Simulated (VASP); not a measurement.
# Si62P (a cell with a defect) in VASP: further runs

The runs below take Si62P (a cell with a defect) through single point, with LDA.

All numbers are computed with VASP 6.6.1; they aren't measurements. Logs are shortened: lines on timing, memory, paths and dates and some standing lists are left out, and cuts for length are marked.

### Step 1. The cell of the first run

The cell holds a defect, 63 atoms: a = 10.860 Å, b = 10.860 Å, c = 10.860 Å, α = 90.00°, β = 90.00°, γ = 90.00°.

### Step 2. Single point, LDA, collinear spin

The input, INCAR:

```
SYSTEM = Si62P
PREC = Accurate
ENCUT = 520
EDIFF = 1E-7
ISMEAR = 0
SIGMA = 0.05
LREAL = Auto
LASPH = .TRUE.
NELM = 150
ALGO = Normal
ISIF = 2
LWAVE = .FALSE.
LCHARG = .TRUE.
ISPIN = 2
MAGMOM = 0 0 0 0 0 0 0 0 0 0 0 0 0 0 0 0 0 0 0 0 0 0 0 0 0 0 0 0 0 0 0 0 0 0 0 0 0 0 0 0 0 0 0 0 0 0 0 0 0 0 0 0 0 0 0 0 0 0 0 0 0 0 1
LORBIT = 11
GGA = CA
LELF = .TRUE.
LVHAR = .TRUE.
NBANDS = 168
NELECT = 251.0
```

The input, KPOINTS:

```
regular mesh
0
G
  1 1 1
  0 0 0
```

The input, POSCAR:

```
Si62P
1.0
   10.8600000000      0.0000000000      0.0000000000
    0.0000000000     10.8600000000      0.0000000000
    0.0000000000      0.0000000000     10.8600000000
Si P
62 1
Direct
    0.5015696376      0.0038507538      0.0001287272
    0.6258290250      0.1322989996      0.1239583753
    0.8673037251      0.3736560138      0.1240028033
    0.7496866320      0.0038572209      0.2481882198
    0.8746110209      0.1248781679      0.3752818387
    0.0044199216     -0.0047810185     -0.0005893964
    0.1220432023      0.1265898063      0.1223987394
    0.2496815625      0.2502381050      0.0005424066
    0.3731014132      0.3758806232      0.1261972436
    0.4982408849      0.5013540899      0.0033695128
    0.6237459102      0.6265080133      0.1261478696
    0.7493993370      0.7499372797      0.0004903360
    0.8730275962      0.8775917501      0.1223528546
    0.2490220945     -0.0006111142      0.2486967366
    0.3745986671      0.1248244985      0.3753060151
    0.4982071219      0.2530789419      0.2517243922
    0.6237608768      0.3758356163      0.3768388162
    0.7465058778      0.5013741925      0.2516896694
    0.8747664981      0.6249845956      0.3752731910
    0.5011883884     -0.0006897057      0.5008327494
    0.6274613865      0.1265716741      0.6278320533
    0.7494340238      0.2501853107      0.5002540914
    0.8730353444      0.3720953266      0.6278788601
    0.7501894484     -0.0050843795      0.7453163686
   -0.0042902435      0.4979478593      0.0001842862
    0.1229927918      0.6236517164      0.1240905130
    0.2495794432      0.7500288453      0.0014708410
    0.3759438482      0.8765935912      0.1241115351
   -0.0042964913      0.2498180667      0.2482775280
    0.1230111305      0.3737757878      0.3739047319
    0.2479896523      0.5007439696      0.2510205589
    0.3745452264      0.6250140215      0.3753429220
    0.4988448325      0.7515492879      0.2510044732
    0.6257921812      0.8765444653      0.3738776042
    0.0003642010     -0.0008108985      0.4979817323
    0.1259578230      0.1212504237      0.6238918957
    0.2496278781      0.2511994730      0.5003002698
    0.3759981586      0.3738018729      0.6269167884
    0.4988821690      0.5007106680      0.5018794432
    0.6258174774      0.6235786984      0.6268815146
    0.7484113238      0.7499624004      0.5002675847
    0.8783204821      0.8735943163      0.6239269814
    0.2518353676     -0.0008546038      0.7494596700
    0.3744886534      0.1248855896      0.8752238696
    0.5015816357      0.2497682227      0.7541937699
    0.6258867847      0.3735694516      0.8825971020
    0.7496895756      0.4978613694      0.7541982864
    0.8746138063      0.6249268853      0.8752313112
    0.0001910260      0.7505753049      0.2486644317
    0.1254557091      0.8741132910      0.3733453396
    0.0002405580      0.4983874550      0.5008431319
    0.1254821654      0.6230783939      0.6244094063
    0.2497529293      0.7498162482      0.5000907948
    0.3764924111      0.8740781066      0.6244048836
    0.0046710938      0.2493313532      0.7453715375
    0.1221212652      0.3721716916      0.8769183429
    0.2490768141      0.4984381345      0.7496665880
    0.3746059898      0.6249953339      0.8751820939
    0.5011475083      0.7504716030      0.7496223608
    0.6273886805      0.8774615436      0.8768739715
    0.0003476910      0.7476411391      0.7495110681
    0.1258944827      0.8736126413      0.8715558157
    0.7494827720      0.2500495182      0.0004520473
```

Potentials or basis: VASP PAW LDA potentials, release 64 (Si, P).

Command:

```sh
$ cat potpaw_LDA.64/Si/POTCAR potpaw_LDA.64/P/POTCAR > POTCAR
$ mpirun -np 1 vasp_gam > vasp.out
```

OUTCAR:

```text
SYSTEM = Si62P
   PREC = Accurate
   ENCUT = 520
   EDIFF = 1E-7
   ISMEAR = 0
   LREAL = Auto
   LASPH = .TRUE.
   NELM = 150
   ISIF = 2
   ISPIN = 2
   LORBIT = 11
   GGA = CA
   NELECT = 251.0

 ion  position               nearest neighbor table
   1  0.502  0.004  0.000-  44 2.34  60 2.35   2 2.36  28 2.36
   2  0.626  0.132  0.124-  63 2.29  16 2.36   4 2.36   1 2.36
   3  0.867  0.374  0.124-  63 2.29  18 2.36  29 2.36  25 2.36
   4  0.750  0.004  0.248-   5 2.34  13 2.35   2 2.36  34 2.36
   5  0.875  0.125  0.375-  29 2.34   4 2.34  35 2.35  22 2.35
   6  0.004  0.995  0.999-  62 2.33  13 2.33   7 2.33
   7  0.122  0.127  0.122-   6 2.33   8 2.34  29 2.35  14 2.39
   8  0.250  0.250  0.001-  56 2.34   7 2.34   9 2.35  44 2.35
   9  0.373  0.376  0.126-  16 2.34  10 2.34   8 2.35  31 2.35
  10  0.498  0.501  0.003-  11 2.34   9 2.34  58 2.35  46 2.36
  11  0.624  0.627  0.126-  18 2.34  10 2.34  12 2.35  33 2.35
  12  0.749  0.750  0.000-  60 2.34  13 2.34  11 2.35  48 2.35
[... 40 lines left out ...]
  53  0.250  0.750  0.500-  32 2.35  54 2.35  52 2.35  50 2.35
  54  0.376  0.874  0.624-  59 2.34  20 2.34  43 2.35  53 2.35
  55  0.005  0.249  0.745-  36 2.33  56 2.33  23 2.33
  56  0.122  0.372  0.877-  55 2.33   8 2.34  25 2.35  57 2.39
  57  0.249  0.498  0.750-  52 2.34  38 2.35  58 2.37  56 2.39
  58  0.375  0.625  0.875-  10 2.35  27 2.36  59 2.37  57 2.37
  59  0.501  0.750  0.750-  54 2.34  40 2.35  58 2.37  60 2.39
  60  0.627  0.877  0.877-  24 2.33  12 2.34   1 2.35  59 2.39
  61  0.000  0.748  0.750-  62 2.34  42 2.34  48 2.35  52 2.35
  62  0.126  0.874  0.872-   6 2.33  61 2.34  43 2.34  27 2.37
  63  0.749  0.250  0.000-   2 2.29  46 2.29   3 2.29

  LATTYP: Found a simple cubic cell.
 ALAT       =    10.8600000000

  Lattice vectors:

 A1 = (  10.8600000000,   0.0000000000,   0.0000000000)
 A2 = (   0.0000000000,  10.8600000000,   0.0000000000)
 A3 = (   0.0000000000,   0.0000000000,  10.8600000000)

Analysis of symmetry for initial positions (statically):
=====================================================================
 Subroutine PRICEL returns:
 Original cell was already a primitive cell.

 Routine SETGRP: Setting up the symmetry group for a
 simple cubic supercell.

 Subroutine GETGRP returns: Found  1 space group operations
 (whereof  1 operations were pure point group operations)
 out of a pool of 48 trial point group operations.

The static configuration has the point symmetry C_1 .

Analysis of symmetry for dynamics (positions and initial velocities):
=====================================================================
 Subroutine PRICEL returns:
 Original cell was already a primitive cell.

 Routine SETGRP: Setting up the symmetry group for a
 simple cubic supercell.

 Subroutine GETGRP returns: Found  1 space group operations
[... 261 lines left out ...]

  energy without entropy =     -378.14651816  energy(sigma->0) =     -378.16062290

 E-fermi :   5.8136     XC(G=0):  -9.5069

 val. band max:        5.8136364628   @ k =   0.0000   0.0000   0.0000
 cond. band min:       5.8136577308   @ k =   0.0000   0.0000   0.0000
 fundamental gap:      0.0000212680
 Fermi energy:         5.8136470968

 spin component 1

 k-point     1 :       0.0000    0.0000    0.0000
  band No.  band energies     occupation
      1      -6.4178      1.00000
      2      -5.8618      1.00000
      3      -5.2235      1.00000
      4      -5.2234      1.00000
      5      -5.2193      1.00000
      6      -5.2190      1.00000
[... 129 lines left out ...]
    136       6.6968      0.00000
    137       6.6968      0.00000
 Fermi energy:         5.8136470968

 spin component 2

 k-point     1 :       0.0000    0.0000    0.0000
  band No.  band energies     occupation
      1      -6.4178      1.00000
      2      -5.8618      1.00000
      3      -5.2235      1.00000
      4      -5.2234      1.00000
      5      -5.2193      1.00000
      6      -5.2190      1.00000
[... 129 lines left out ...]
    136       6.6968      0.00000
    137       6.6968      0.00000
 [bands above 137 left out]

------------------------ aborting loop because EDIFF is reached ----------------------------------------

  FORCE on cell =-STRESS in cart. coord.  units (eV):
  Direction    XX          YY          ZZ          XY          YZ          ZX
  --------------------------------------------------------------------------------------
  -------------------------------------------------------------------------------------
  Total      -29.2910691    -29.2964484    -29.3016208     -2.4557486      2.4830334     -2.4738806
  in kB      -36.6400730    -36.6468019    -36.6532721     -3.0718854      3.1060159     -3.0945666
  external PRESSURE =     -36.6467157 kB  Pullay stress =       0.0000000 kB

 VOLUME and BASIS-vectors are now :
 -----------------------------------------------------------------------------
  energy-cutoff  :      520.00
  volume of cell :     1280.82
      direct lattice vectors                 reciprocal lattice vectors
    10.860000000  0.000000000  0.000000000     0.092081031  0.000000000  0.000000000
     0.000000000 10.860000000  0.000000000     0.000000000  0.092081031  0.000000000
     0.000000000  0.000000000 10.860000000     0.000000000  0.000000000  0.092081031

 POSITION                                       TOTAL-FORCE (eV/Angst)
 -----------------------------------------------------------------------------------
      5.44705      0.04182      0.00140        -0.001913      0.000342     -0.000804
      6.79650      1.43677      1.34619        -0.003660     -0.004835      0.006557
      9.41892      4.05790      1.34667        -0.000368      0.005126      0.006452
      8.14160      0.04189      2.69532         0.000117     -0.000308      0.005572
      9.49828      1.35618      4.07556         0.005538      0.000341      0.005406
      0.04800     10.80808     10.85360         0.001692     -0.002930      0.000203
[... 55 lines left out ...]
      1.36721      9.48743      9.46510         0.000580      0.000794      0.000826
      8.13938      2.71554      0.00491         0.002606     -0.003240     -0.006696
 -----------------------------------------------------------------------------------
    total drift:                                0.004571      0.012878     -0.003482

  FREE ENERGIE OF THE ION-ELECTRON SYSTEM (eV)
  ---------------------------------------------------
  free  energy   TOTEN  =      -378.1747276424 eV

  energy  without entropy=     -378.1465181645  energy(sigma->0) =     -378.16062290

 total charge

# of ion       s       p       d       tot
------------------------------------------
    1        0.745   0.955   0.000   1.700
    2        0.744   0.926   0.000   1.670
    3        0.744   0.926   0.000   1.670
    4        0.745   0.955   0.000   1.700
    5        0.743   0.966   0.000   1.709
    6        0.787   0.860   0.000   1.646
[... 55 lines left out ...]
   62        0.747   0.957   0.000   1.704
   63        1.048   1.460   0.000   2.507
--------------------------------------------------
tot         47.471  60.144   0.000 107.614

 magnetization (x)

# of ion       s       p       d       tot
------------------------------------------
    1       -0.000   0.000   0.000   0.000
    2       -0.000   0.000   0.000   0.000
    3       -0.000   0.000   0.000   0.000
    4       -0.000   0.000   0.000   0.000
    5       -0.000   0.000   0.000   0.000
    6        0.000   0.000   0.000   0.000
[... 55 lines left out ...]
   62       -0.000   0.000   0.000   0.000
   63        0.000   0.000   0.000   0.000
--------------------------------------------------
tot          0.000   0.000   0.000   0.000
```

Run time: 29 min. Hardware: 1 thread of Intel Xeon 8259CL, shared host; peak memory 0.93 GiB.

Results:

- Free energy: -378.1747 eV
- Largest force: 0.012 eV/Å
- Net moment: 0.00 μB per cell
- Valence electrons inside the program's atomic spheres: Si 1.70, 1.67, 1.71, 1.65, 1.69 (each value once); P 2.51

Forces in eV/Å, atoms in the order of the input:
```
Si  -0.002  0.000 -0.001
Si  -0.004 -0.005  0.007
Si   0.000  0.005  0.006
Si   0.000  0.000  0.006
Si   0.006  0.000  0.005
Si   0.002 -0.003  0.000
Si   0.008 -0.003  0.003
Si   0.002 -0.001  0.002
Si  -0.008  0.002  0.002
Si  -0.002  0.002  0.002
Si  -0.003  0.008  0.002
Si  -0.003 -0.006  0.002
Si   0.002 -0.009  0.004
Si  -0.001  0.002  0.000
Si   0.003  0.001 -0.002
Si  -0.002  0.001  0.001
Si  -0.003  0.002  0.008
Si   0.001  0.002  0.002
Si   0.002 -0.001 -0.002
Si   0.001  0.004  0.001
Si  -0.004 -0.004 -0.010
Si  -0.005  0.000 -0.002
Si   0.003  0.004 -0.010
Si   0.002  0.002 -0.002
Si   0.001  0.004 -0.003
Si  -0.003 -0.003 -0.004
Si  -0.001 -0.002 -0.003
Si   0.001  0.003 -0.003
Si   0.001 -0.002  0.003
Si  -0.003 -0.004 -0.001
Si   0.003  0.001  0.001
Si   0.004 -0.001 -0.003
Si  -0.002 -0.004  0.002
Si   0.003  0.004  0.000
Si  -0.001 -0.001 -0.001
Si   0.002  0.002 -0.002
Si  -0.001 -0.004  0.000
Si   0.001 -0.005  0.002
Si  -0.002  0.001 -0.003
Si   0.003 -0.003  0.003
Si   0.004  0.000  0.000
Si  -0.001 -0.001 -0.001
Si   0.001  0.001  0.002
Si  -0.005 -0.001 -0.003
Si  -0.002  0.000 -0.001
Si  -0.006  0.006  0.000
Si   0.003  0.007 -0.001
Si   0.005  0.011 -0.003
Si  -0.003  0.001  0.000
Si   0.001 -0.001  0.002
Si  -0.004  0.001  0.001
Si   0.000  0.000  0.000
Si  -0.003 -0.005  0.000
Si   0.000  0.000 -0.003
Si  -0.003 -0.003 -0.001
Si   0.008  0.005 -0.002
Si  -0.001  0.000  0.004
Si   0.003 -0.001 -0.004
Si   0.002  0.002  0.005
Si  -0.004 -0.009 -0.001
Si   0.001 -0.001 -0.001
Si   0.001  0.001  0.001
P    0.003 -0.003 -0.007
```

Caveat: the k points lie up to 0.58 Å⁻¹ apart; the cell carries a net charge on a neutralising background, which shifts energy and pressure; the cell is charged against a uniform background, so pressure and absolute levels hang on convention.

### Step 3. Single point, LDA, collinear spin, zero start

The input, INCAR:

```
SYSTEM = Si62P
PREC = Accurate
ENCUT = 520
EDIFF = 1E-6
ISMEAR = 0
SIGMA = 0.05
LREAL = Auto
LASPH = .True.
NELM = 150
ALGO = Normal
ISIF = 2
LWAVE = .False.
LCHARG = .False.
ISPIN = 2
MAGMOM = 0 0 0 0 0 0 0 0 0 0 0 0 0 0 0 0 0 0 0 0 0 0 0 0 0 0 0 0 0 0 0 0 0 0 0 0 0 0 0 0 0 0 0 0 0 0 0 0 0 0 0 0 0 0 0 0 0 0 0 0 0 0 0
LORBIT = 11
GGA = CA
NELECT = 251.0
NBANDS = 168
```

The input, KPOINTS:

```
regular mesh
0
Gamma
  1 1 1
  0 0 0
```

The input, POSCAR:

```
Si62P
1.0
   10.8600000000      0.0000000000      0.0000000000
    0.0000000000     10.8600000000      0.0000000000
    0.0000000000      0.0000000000     10.8600000000
Si P
62 1
Direct
    0.5005362799      0.0000256906     -0.0014591160
    0.6266929098      0.1226196133      0.1226042357
    0.8786511050      0.3811593923      0.1308775322
    0.7520593002      0.0001640884      0.2479162063
    0.8750529466      0.1239331492      0.3751120626
   -0.0085260589      0.0074730203     -0.0043127993
    0.1228760589      0.1254654696      0.1220506446
    0.2503405157      0.2495944751     -0.0001998158
    0.3769331492      0.3732662063      0.1233988950
    0.5027284530      0.4976790976     -0.0001523941
    0.6255718232      0.6245582873      0.1242139963
    0.7497271639      0.7495287293     -0.0002798343
    0.8755596685      0.8749980663      0.1223712707
    0.2481161142      0.0005042357      0.2492469613
    0.3762055249      0.1243152855      0.3729249540
    0.5041585635      0.2493411602      0.2460322284
    0.6259255064      0.3736709024      0.3740117864
    0.7493442910      0.5016998158      0.2515489871
    0.8766769797      0.6272129834      0.3774336096
    0.5000911602     -0.0003068140      0.4999230203
    0.6258155617      0.1251405157      0.6254913444
    0.7497567219      0.2494604972      0.4996795580
    0.8755429098      0.3717800184      0.6255206262
    0.7509342541      0.0080069982      0.7586218232
   -0.0010431860      0.4991427256     -0.0017776243
    0.1256389503      0.6240746777      0.1263069982
    0.2488215470      0.7513008287     -0.0006844383
    0.3745894107      0.8747965930      0.1270126151
   -0.0013780847      0.2485807551      0.2493289134
    0.1255438306      0.3764825967      0.3742781768
    0.2516959484      0.4986390424      0.2487508287
    0.3751968692      0.6241516575      0.3744705341
    0.5001019337      0.7492430018      0.2496857274
    0.6238179558      0.8747593923      0.3743995396
   -0.0004548803      0.0004104052      0.5015256906
    0.1228469613      0.1245337017      0.6275221915
    0.2499230203      0.2495771639      0.5003270718
    0.3750724678      0.3768658379      0.6249097606
    0.5005433702      0.4991187845      0.4989495396
    0.6241204420      0.6237383057      0.6247357274
    0.7509815838      0.7534584715      0.5035687845
    0.8747149171      0.8806818600      0.6306340700
    0.2495022099     -0.0003640884      0.7496131676
    0.3747451197      0.1239694291      0.8742851750
    0.5006605893      0.2487587477      0.7509686924
    0.6251988029      0.3744814917      0.8733362799
    0.7522279006      0.4976873849      0.7507127993
    0.8751907919      0.6251687845      0.8741333333
    0.0008149171      0.7506535912      0.2496399632
    0.1246697974      0.8752349908      0.3757872007
    0.0005947514      0.4994885820      0.5011791897
    0.1245049724      0.6258862799      0.6254924494
    0.2498492634      0.7494818600      0.4996058011
    0.3746883057      0.8742181400      0.6242911602
   -0.0076839779      0.2449245856      0.7571630755
    0.1232206262      0.3716937385      0.8752248619
    0.2481454880      0.4991883057      0.7502783610
    0.3750320442      0.6238625230      0.8741507366
    0.4999562615      0.7493442910      0.7492184162
    0.6255304788      0.8745434622      0.8749139042
   -0.0005980663      0.7518099448      0.7505747698
    0.1217992634      0.8786663904      0.8746582873
    0.8562411602      0.1400813076     -0.1088710866
```

Potentials or basis: VASP PAW LDA potentials, release 64 (Si, P).

Command:

```sh
$ cat potpaw_LDA.64/Si/POTCAR potpaw_LDA.64/P/POTCAR > POTCAR
$ mpirun -np 1 vasp_gam > vasp.out
```

Wall time 18 min (1 thread of AMD EPYC 7R13, shared host); peak memory 0.92 GiB.

Results (log left out):

| Quantity | Value |
| --- | --- |
| Free energy | -377.9838 eV |
| Largest force | 0.756 eV/Å |
| Net moment | 0.00 μB per cell |
| Valence electrons inside the program's atomic spheres | Si 1.70, 1.64, 1.65, 1.69, 1.71, 1.66, 1.68 (each value once); P 2.47 |

Forces on the atoms (eV/Å):
```
Si   0.008  0.035  0.003
Si  -0.154  0.035  0.161
Si  -0.005  0.043  0.047
Si  -0.003  0.029 -0.002
Si   0.001  0.006  0.003
Si   0.048 -0.043 -0.052
Si  -0.004 -0.004 -0.004
Si  -0.006 -0.003 -0.004
Si  -0.040  0.017  0.017
Si  -0.076  0.069  0.047
Si  -0.013  0.021  0.017
Si   0.002 -0.006  0.003
Si  -0.005  0.014 -0.016
Si   0.000  0.020 -0.009
Si  -0.043 -0.010  0.046
Si  -0.094  0.048  0.090
Si  -0.015  0.019  0.029
Si  -0.044  0.020  0.024
Si   0.001 -0.005 -0.005
Si   0.011  0.022  0.015
Si   0.032  0.001  0.017
Si   0.004  0.004 -0.001
Si  -0.001 -0.012  0.016
Si   0.085 -0.087 -0.098
Si  -0.006  0.001  0.004
Si  -0.015  0.017  0.007
Si  -0.008  0.010  0.006
Si  -0.002  0.024 -0.007
Si  -0.005  0.004  0.003
Si  -0.015  0.005  0.015
Si  -0.024  0.014  0.014
Si  -0.005  0.011  0.010
Si  -0.010  0.018  0.008
Si  -0.003  0.022  0.006
Si   0.007 -0.003 -0.015
Si   0.010 -0.023 -0.017
Si  -0.029 -0.002  0.031
Si  -0.007 -0.005  0.021
Si  -0.012  0.011  0.023
Si  -0.005  0.012  0.018
Si  -0.016 -0.026 -0.028
Si   0.035 -0.080 -0.081
Si  -0.004 -0.002 -0.005
Si  -0.011  0.004  0.001
Si   0.002  0.003  0.022
Si  -0.126  0.130  0.013
Si  -0.004  0.003  0.016
Si  -0.001  0.000  0.006
Si  -0.026  0.012 -0.013
Si   0.010 -0.001 -0.006
Si  -0.026 -0.013  0.010
Si   0.009 -0.005 -0.003
Si   0.002 -0.005 -0.004
Si  -0.001  0.002 -0.002
Si  -0.007 -0.064  0.002
Si  -0.011 -0.009 -0.006
Si  -0.003 -0.012  0.019
Si  -0.030  0.031 -0.010
Si   0.011  0.021  0.027
Si   0.036  0.028  0.003
Si   0.006 -0.019 -0.005
Si   0.035 -0.040 -0.026
P    0.561 -0.307 -0.403
```

Levels at points of the mesh, in eV from the Fermi level:
Spin up:
| k point | band 122 | band 123 | band 124 | band 125 | band 126 | band 127 | band 128 | band 129 |
| --- | --- | --- | --- | --- | --- | --- | --- | --- |
| (0.00, 0.00, 0.00) | -1.31 | -0.70 | -0.45 | -0.45 | 0.00 | 0.39 | 0.40 | 0.51 |
Spin down:
```tsv
k point	band 122	band 123	band 124	band 125	band 126	band 127	band 128	band 129
(0.00, 0.00, 0.00)	-1.31	-0.70	-0.45	-0.45	0.00	0.39	0.40	0.51
```

Caveat: the k points lie up to 0.58 Å⁻¹ apart; the cell carries a net charge on a neutralising background, which shifts energy and pressure; the cell is charged against a uniform background, so pressure and absolute levels hang on convention; no moment was typed at the start, so none could form.
